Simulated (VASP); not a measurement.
Write the native input for VASP 6.6.1 that does the following.

- Task: single point
- Functional: PBE
- Potentials or basis: VASP PAW PBE potentials, release 64 (Hg, Te)
- Cutoff: 520 eV
- k mesh: 14 × 14 × 14
- Occupations: gaussian, width 0.15 eV
- Spin: no spin polarisation
- Dipole correction: no
- Further INCAR settings: ALGO = Normal; EDIFF = 1e-07; NBANDS = 16

The structure of HgTe lies in POSCAR:

```
HgTe
1.0
    0.0000000000      3.4048218750      3.4048218750
    3.2235000000      0.1813218750      3.2235000000
    3.2235000000      3.2235000000      0.1813218750
Hg Te
1 1
Direct
    0.0000000000      0.0000000000      0.0000000000
    0.7500000000      0.7500000000      0.7500000000
```

This cell differs from its parent crystal: strain +0.1125 x Voigt [0, 0, 0, 1, 0, 0].

These files were run (other wordings do the same):

INCAR

```
SYSTEM = HgTe
ALGO = Normal
EDIFF = 1E-7
ENCUT = 520
GGA = PE
ISIF = 2
ISMEAR = 0
LASPH = .True.
LCHARG = .False.
LREAL = .False.
LWAVE = .False.
NBANDS = 16
NELM = 80
PREC = Accurate
SIGMA = 0.15
```

KPOINTS

```
k-points
0
Gamma
  14 14 14
  0 0 0
```

Potentials or basis: VASP PAW PBE potentials, release 64 (Hg, Te).

Launch:

```bash
$ cat potpaw_PBE.64/Hg/POTCAR potpaw_PBE.64/Te/POTCAR > POTCAR
$ mpirun -np 1 vasp_std > vasp.out
```

Results of the run:

* Pressure: 5.2 GPa
* Largest force: 0.817 eV/Å

Caveat: the cell differs from its parent crystal (strain +0.1125 x Voigt [0, 0, 0, 1, 0, 0]); the cell stands under pressure.

It took 2.7 min on 1 thread of Intel(R) Xeon(R) 6975P-C (Granite Rapids), with other jobs on the host, peak memory 0.58 GiB.
